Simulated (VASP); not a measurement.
# Al3InSb4 (I-42m) in VASP: a series of runs

The runs below take Al3InSb4 through single point, with PBE.

Everything below comes from runs of VASP 6.6.1. Logs are shortened: lines on timing, memory, paths and dates and some standing lists are left out, and cuts for length are marked.

## (1) The cell of the first run

The structure is tetragonal, space group I-42m (No. 121). The conventional cell has a = 6.322 Å, b = 6.322 Å, c = 12.634 Å, α = 90.00°, β = 90.00°, γ = 90.00°. Al (site symmetry -42m) has 4 Sb at 2.69 Å within 3.5 Å. Within 3.6 Å of Al (site symmetry -4) lie 4 Sb at 2.71 Å. Within 3.8 Å of In (site symmetry -42m) lie 4 Sb at 2.85 Å. Sb (site symmetry m) has 3 Al at 2.69 to 2.71 Å and 1 In at 2.85 Å within 3.5 Å.

## (2) Single point, PBE

File INCAR:

```
PREC = Accurate
ENCUT = 520
EDIFF = 1E-6
ISMEAR = 0
SIGMA = 0.1
LREAL = False
LASPH = True
NELM = 80
ALGO = Normal
ISIF = 2
LWAVE = False
LCHARG = True
GGA = PE
LELF = True
LVHAR = True
NBANDS = 31
```

File KPOINTS:

```
regular mesh
0
Gamma
  4 4 4
```

File POSCAR:

```
Al3InSb4
1.0
   -3.1610997000      3.1610997000      6.3167974000
    3.1610997000     -3.1610997000      6.3167974000
    3.1610997000      3.1610997000     -6.3167974000
Al In Sb
3 1 4
Direct
    0.5000000000      0.5000000000      0.0000000000
    0.2500000000      0.7500000000      0.5000000000
    0.7500000000      0.2500000000      0.5000000000
    0.0000000000      0.0000000000      0.0000000000
    0.8684280000      0.8684280000      0.4780520000
    0.3903760000      0.3903760000      0.5219480000
    0.1315720000      0.6096240000      0.0000000000
    0.6096240000      0.1315720000      0.0000000000
```

Potentials or basis: VASP PAW PBE potentials, release 64 (Al, In_d, Sb).

The run is started by

```
$ cat potpaw_PBE.64/Al/POTCAR potpaw_PBE.64/In_d/POTCAR potpaw_PBE.64/Sb/POTCAR > POTCAR
$ mpirun -np 1 vasp_std > vasp.out
```

OUTCAR:

```text
PREC = Accurate
   ENCUT = 520
   EDIFF = 1E-6
   ISMEAR = 0
   LREAL = False
   LASPH = True
   NELM = 80
   ISIF = 2
   GGA = PE

 ion  position               nearest neighbor table
   1  0.500  0.500  0.000-   5 2.69   6 2.69   7 2.69   8 2.69
   2  0.250  0.750  0.500-   5 2.71   6 2.71   8 2.71   7 2.71
   3  0.750  0.250  0.500-   5 2.71   6 2.71   7 2.71   8 2.71
   4  0.000  0.000  0.000-   5 2.85   7 2.85   8 2.85   6 2.85
   5  0.868  0.868  0.478-   1 2.69   2 2.71   3 2.71   4 2.85
   6  0.390  0.390  0.522-   1 2.69   2 2.71   3 2.71   4 2.85
   7  0.132  0.610  0.000-   1 2.69   2 2.71   3 2.71   4 2.85
   8  0.610  0.132  0.000-   1 2.69   3 2.71   2 2.71   4 2.85

  LATTYP: Found a body centered tetragonal cell.
 ALAT       =     6.3221994000
 C/A-ratio  =     1.9982911010

  Lattice vectors:

 A1 = (  -3.1610997000,   3.1610997000,   6.3167974000)
 A2 = (   3.1610997000,  -3.1610997000,   6.3167974000)
 A3 = (   3.1610997000,   3.1610997000,  -6.3167974000)

Analysis of symmetry for initial positions (statically):
=====================================================================
 Subroutine PRICEL returns:
 Original cell was already a primitive cell.

 Routine SETGRP: Setting up the symmetry group for a
 body centered tetragonal supercell.

 Subroutine GETGRP returns: Found  8 space group operations
 (whereof  8 operations were pure point group operations)
 out of a pool of 16 trial point group operations.

The static configuration has the point symmetry D_2d.

Analysis of symmetry for dynamics (positions and initial velocities):
=====================================================================
 Subroutine PRICEL returns:
 Original cell was already a primitive cell.

 Routine SETGRP: Setting up the symmetry group for a
 body centered tetragonal supercell.

 Subroutine GETGRP returns: Found  8 space group operations
 (whereof  8 operations were pure point group operations)
 out of a pool of 16 trial point group operations.

The dynamic configuration has the point symmetry D_2d.

 Subroutine INISYM returns: Found  8 space group operations
 (whereof  8 operations are pure point group operations),
 and found     1 'primitive' translations

----------------------------------------------------------------------------------------

                                     Primitive cell

  volume of cell :     252.4837

  direct lattice vectors                    reciprocal lattice vectors
    -3.161099700  3.161099700  6.316797400     0.000000000  0.158172803  0.079154035
     3.161099700 -3.161099700  6.316797400     0.158172803  0.000000000  0.079154035
     3.161099700  3.161099700 -6.316797400     0.158172803  0.158172803  0.000000000

  length of vectors
     7.738671205  7.738671205  7.738671205     0.176872827  0.176872827  0.223690123

  position of ions in fractional coordinates (direct lattice)
     0.500000000  0.500000000  0.000000000
     0.250000000  0.750000000  0.500000000
     0.750000000  0.250000000  0.500000000
     0.000000000  0.000000000  0.000000000
     0.868428000  0.868428000  0.478052000
     0.390376000  0.390376000  0.521948000
     0.131572000  0.609624000  0.000000000
     0.609624000  0.131572000  0.000000000

  ion indices of the primitive-cell ions
   primitive index   ion index
                 1           1
                 2           2
                 3           3
                 4           4
                 5           5
                 6           6
                 7           7
                 8           8

----------------------------------------------------------------------------------------

 KPOINTS: regular mesh

Automatic generation of k-mesh.
 Grid dimensions read from file:
 generate k-points for:    4    4    4

 Generating k-lattice:

  Cartesian coordinates                     Fractional coordinates (reciprocal lattice)
     0.000000000  0.039543201  0.019788509     0.250000000  0.000000000 -0.000000000
     0.039543201  0.000000000  0.019788509     0.000000000  0.250000000 -0.000000000
     0.039543201  0.039543201  0.000000000     0.000000000  0.000000000  0.250000000

  Length of vectors
     0.044218207  0.044218207  0.055922531

  Shift w.r.t. Gamma in fractional coordinates (k-lattice)
     0.000000000  0.000000000  0.000000000

 Subroutine IBZKPT returns following result:
 ===========================================

 Found     13 irreducible k-points:

 Following reciprocal coordinates:
            Coordinates               Weight
  0.000000  0.000000  0.000000      1.000000
  0.250000  0.000000 -0.000000      8.000000
  0.500000  0.000000 -0.000000      4.000000
  0.250000  0.250000 -0.000000      8.000000
  0.500000  0.250000 -0.000000     16.000000
 -0.250000  0.250000  0.000000      4.000000
  0.500000  0.500000 -0.000000      2.000000
  0.250000  0.250000  0.250000      2.000000
 -0.250000  0.250000  0.250000      4.000000
  0.500000  0.500000  0.250000      4.000000
 -0.250000  0.500000  0.250000      8.000000
 -0.250000 -0.250000  0.250000      2.000000
  0.500000  0.500000  0.500000      1.000000
   k-points           NKPTS =     13   k-points in BZ     NKDIM =     13   number of bands    NBANDS=     31
   number of dos      NEDOS =    301   number of ions     NIONS =      8
   total plane-waves  NPLWV = 216000
   dimension x,y,z NGX =    60 NGY =   60 NGZ =   60
   dimension x,y,z NGXF=   120 NGYF=  120 NGZF=  120
   ions per type =               3   1   4
   NGX,Y,Z   is equivalent  to a cutoff of  12.89, 12.89, 12.89 a.u.
   NGXF,Y,Z  is equivalent  to a cutoff of  25.78, 25.78, 25.78 a.u.
 SYSTEM =  unknown system
   PREC   = accura    normal or accurate (medium, high low for compatibility)
   ISTART =      0    job   : 0-new  1-cont  2-samecut
   ICHARG =      2    charge: 1-file 2-atom 10-const
   ISPIN  =      1    spin polarized calculation?
   LNONCOLLINEAR =      F non collinear calculations
   LSORBIT =      F    spin-orbit coupling
   LASPH  =      T    aspherical Exc in radial PAW
   ENCUT  =  520.0 eV  38.22 Ry    6.18 a.u.  14.39 14.39 14.39*2*pi/ulx,y,z
   NELM   =     80;   NELMIN=  2; NELMDL= -5     # of ELM steps
   EDIFF  = 0.1E-05   stopping-criterion for ELM
   LREAL  =      F    real-space projection
   EDIFFG = 0.1E-04   stopping-criterion for IOM
   NSW    =      0    number of steps for IOM
   IBRION =     -1    ionic relax: 0-MD 1-quasi-New 2-CG
   NFREE  =      0    steps in history (QN), initial steepest desc. (CG)
   ISIF   =      2    stress and relaxation
   ISYM   =      2    0-nonsym 1-usesym 2-fastsym
   POTIM  = 0.5000    time-step for ionic-motion
   TEBEG  =    0.0;   TEEND  =   0.0 temperature during run
   PSTRESS=    0.0 pullay stress
   NELECT =      42.0000    total number of electrons
   NUPDOWN=      -1.0000    fix difference up-down
   EMIN   =  10.00;   EMAX   =-10.00  energy-range for DOS
   EFERMI =   0.00;   METHOD = LEGACY
   ISMEAR =     0;   SIGMA  =   0.10  broadening in eV -4-tet -1-fermi 0-gaus
   EFERMI_NEDOS =   21; number of points for ismear=-14 and -15
   IALGO  =     38    algorithm
   IMIX   =      4    mixing-type and parameters
     AMIX     =   0.40;   BMIX     =  1.00
     AMIX_MAG =   1.60;   BMIX_MAG =  1.00
  volume/ion in A,a.u.               =      31.56       212.98
  Fermi-wavevector in a.u.,A,eV,Ry     =   0.900354  1.701423 11.029400  0.810638
  Thomas-Fermi vector in A             =   2.023302
   LORBIT       =      0    0 simple, 1 ext, 2 COOP (PROOUT), +10 PAW based schemes
   GGA     = PE    functional components
   LHFCALC =     F    Hartree Fock is set to
   AEXX    =    0.0000 exact exchange contribution
   IVDW    =     0    specifies the selected vdW correction
   LEPSILON=     F    determine dielectric tensor
   LRPA    =     F    only Hartree local field effects (RPA)
 non-spin polarized calculation
 Gauss-broadening in eV      SIGMA  =   0.10
  energy-cutoff  :      520.00
  volume of cell :      252.48
 maximum number of plane-waves:      6832
 NGX is ok and might be reduce to    60

 number of electron      41.9999997 magnetization

 Free energy of the ion-electron system (eV)
  ---------------------------------------------------
  ext. energy  EPLUGINS =         0.00000000
  ---------------------------------------------------
  free energy    TOTEN  =       -31.55630726 eV

  energy without entropy =      -31.55630726  energy(sigma->0) =      -31.55630726

 E-fermi :   4.8468     XC(G=0):  -8.4856

 val. band max:        4.4460576613   @ k =   0.0000   0.0000   0.0000
 cond. band min:       5.2400051261   @ k =   0.0000   0.0000   0.0000
 fundamental gap:      0.7939474648
 Fermi energy:         4.8467588790

 k-point     1 :       0.0000    0.0000    0.0000
  band No.  band energies     occupation
      1      -9.8832      2.00000
      2      -9.8806      2.00000
      3      -9.8806      2.00000
      4      -9.8141      2.00000
      5      -9.8116      2.00000
      6      -6.0080      2.00000
[... 23 lines left out ...]
     30       8.4480      0.00000
     31       8.5926      0.00000

 k-point     2 :       0.2500    0.0000   -0.0000
  band No.  band energies     occupation
      1      -9.8836      2.00000
      2      -9.8810      2.00000
      3      -9.8807      2.00000
      4      -9.8139      2.00000
      5      -9.8114      2.00000
      6      -5.7847      2.00000
[... 23 lines left out ...]
     30       8.5278      0.00000
     31       8.6252      0.00000

 k-point     3 :       0.5000    0.0000   -0.0000
  band No.  band energies     occupation
      1      -9.8840      2.00000
      2      -9.8814      2.00000
      3      -9.8809      2.00000
      4      -9.8137      2.00000
      5      -9.8112      2.00000
      6      -5.1981      2.00000
[... 329 lines left out ...]
     30       8.2612      0.00000
     31       8.2612      0.00000

 k-point    13 :       0.5000    0.5000    0.5000
  band No.  band energies     occupation
      1      -9.8838      2.00000
      2      -9.8802      2.00000
      3      -9.8802      2.00000
      4      -9.8143      2.00000
      5      -9.8115      2.00000
      6      -5.3424      2.00000
[... 23 lines left out ...]
     30       9.7722      0.00000
     31       9.7750      0.00000

------------------------ aborting loop because EDIFF is reached ----------------------------------------

  FORCE on cell =-STRESS in cart. coord.  units (eV):
  Direction    XX          YY          ZZ          XY          YZ          ZX
  --------------------------------------------------------------------------------------
  -------------------------------------------------------------------------------------
  Total        0.1596441      0.1596441      0.1373474      0.0000000      0.0000000     -0.0000000
  in kB        1.0130483      1.0130483      0.8715607      0.0000000      0.0000000     -0.0000000
  external PRESSURE =       0.9658858 kB  Pullay stress =       0.0000000 kB

 VOLUME and BASIS-vectors are now :
 -----------------------------------------------------------------------------
  energy-cutoff  :      520.00
  volume of cell :      252.48
      direct lattice vectors                 reciprocal lattice vectors
    -3.161099700  3.161099700  6.316797400     0.000000000  0.158172803  0.079154035
     3.161099700 -3.161099700  6.316797400     0.158172803  0.000000000  0.079154035
     3.161099700  3.161099700 -6.316797400     0.158172803  0.158172803  0.000000000

 POSITION                                       TOTAL-FORCE (eV/Angst)
 -----------------------------------------------------------------------------------
      0.00000      0.00000      6.31680         0.000000     -0.000000      0.000000
      3.16110     -0.00000      3.15840         0.000000     -0.000000      0.000000
     -0.00000      3.16110      3.15840         0.000000     -0.000000      0.000000
      0.00000      0.00000      0.00000         0.000000     -0.000000      0.000000
      1.51117      1.51117      7.95161         0.007660      0.007660     -0.007576
      1.64993      1.64993      1.63481        -0.007660     -0.007660     -0.007576
      1.51117     -1.51117      4.68198         0.007660     -0.007660      0.007576
     -1.51117      1.51117      4.68198        -0.007660      0.007660      0.007576
 -----------------------------------------------------------------------------------
    total drift:                               -0.000000     -0.000000     -0.000000

  FREE ENERGIE OF THE ION-ELECTRON SYSTEM (eV)
  ---------------------------------------------------
  free  energy   TOTEN  =       -31.5563072636 eV

  energy  without entropy=      -31.5563072633  energy(sigma->0) =      -31.55630726
```

Wall time 1.8 min (1 thread of Intel Xeon 6975P-C (Granite Rapids), shared host); peak memory 0.53 GiB.

What came out:

```yaml
Free_energy: -31.5563 eV
Pressure: 0.1 GPa
Largest_force: 0.013 eV/Å
Band_gap_on_the_k_mesh: 0.79 eV
```

Forces on the atoms (eV/Å):
```
Al   0.000  0.000  0.000
Al   0.000  0.000  0.000
Al   0.000  0.000  0.000
In   0.000  0.000  0.000
Sb   0.008  0.008 -0.008
Sb  -0.008 -0.008 -0.008
Sb   0.008 -0.008  0.008
Sb  -0.008  0.008  0.008
```

Levels at points of the mesh, in eV from the valence-band top:
| k point | band 17 | band 18 | band 19 | band 20 | band 21 | band 22 | band 23 | band 24 | band 25 | band 26 |
| --- | --- | --- | --- | --- | --- | --- | --- | --- | --- | --- |
| (0.00, 0.00, 0.00) | -2.06 | -2.06 | -0.05 | 0.00 | 0.00 | 0.79 | 1.35 | 1.36 | 3.04 | 3.04 |
| (0.50, 0.00, 0.00) | -1.94 | -1.87 | -1.60 | -1.03 | -0.95 | 2.48 | 2.54 | 2.75 | 2.78 | 3.07 |
| (0.50, 0.50, 0.00) | -1.01 | -0.99 | -0.87 | -0.72 | -0.72 | 0.89 | 1.08 | 2.19 | 2.55 | 3.57 |
| (0.50, 0.50, 0.50) | -1.98 | -1.49 | -1.49 | -1.14 | -1.14 | 1.07 | 1.35 | 1.35 | 1.67 | 1.68 |

Caveat: semilocal functionals underestimate gaps, and a narrow one can read as zero; spin-orbit coupling is left out, which moves the levels of the heavy elements. A k mesh can miss the band edges.

(Continued in part 2 of 2.)
